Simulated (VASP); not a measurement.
The system is Sc5S.

```
Sc S
1.0
     5.10947    0.00000    0.00000
     0.00000    5.10947    0.00000
     0.00000    0.00000    5.10947
Sc S
5 1
Direct
  0.78500 0.78500 0.78500
  0.21500 0.21500 0.78500
  0.21500 0.78500 0.21500
  0.78500 0.21500 0.21500
  0.50000 0.50000 0.50000
  0.00000 0.00000 0.00000
```

The cell was generated, and may not be a known phase.

- Program: VASP 6.6.1
- Task: relaxation of cell and atoms
- Functional: PBE
- Potentials or basis: VASP PAW PBE potentials, release 64 (Sc_sv, S)
- Cutoff: 500 eV
- k mesh: 3 × 3 × 3
- Occupations: gaussian, width 0.2 eV
- Spin: no spin polarisation

At the start: pressure 35.1 GPa; volume 22.23 Å³/atom.

Where does the relaxation end?

Over 10 steps the energy falls by 1275.7 meV/atom and the volume is 27.70 Å³/atom (+24.6 %); space group P-43m (No. 215, to 0.1 Å) before and after.

Step by step:
| step | energy change (eV) | largest force (eV/Å) | pressure (GPa) | volume (Å³) |
| --- | --- | --- | --- | --- |
| 1 | 0.0000 | 10.9753 | 35.11 | 133.39 |
| 2 | -3.8818 | 1.1947 | -6.34 | 251.27 |
| 3 | -7.5348 | 0.3671 | -2.52 | 180.56 |
| 4 | -7.5924 | 0.1824 | -1.82 | 177.48 |
| 5 | -7.6293 | 0.2131 | -0.35 | 172.05 |
| 6 | -7.6297 | 0.1450 | -0.60 | 172.89 |
| 7 | -7.6401 | 0.1361 | -0.39 | 170.92 |
| 8 | -7.6522 | 0.0966 | 0.36 | 165.12 |
| 9 | -7.6524 | 0.1025 | 0.27 | 165.77 |
| 10 | -7.6544 | 0.0223 | -0.05 | 166.17 |

Final structure:
```
CELL_PARAMETERS angstrom
5.49776 0.00000 0.00000
0.00000 5.49776 0.00000
0.00000 0.00000 5.49776
ATOMIC_POSITIONS crystal
Sc 0.75123 0.75123 0.75123
Sc 0.24877 0.24877 0.75123
Sc 0.24877 0.75123 0.24877
Sc 0.75123 0.24877 0.24877
Sc 0.50000 0.50000 0.50000
S 0.00000 0.00000 0.00000
```

Caveat: the k points lie up to 0.38 Å⁻¹ apart in the final cell, too coarse for converged energies and pressures of a metal; the volume moved by over 15 % at a fixed basis, so the end points are rough.

Cost: the PBE cell relaxation behind this (6 atoms in its input) needed 4 min of wall time on one MPI rank of Intel Xeon (Emerald Rapids). The command was `mpirun -np 1 vasp_std > vasp.out`. The host was shared with other jobs.
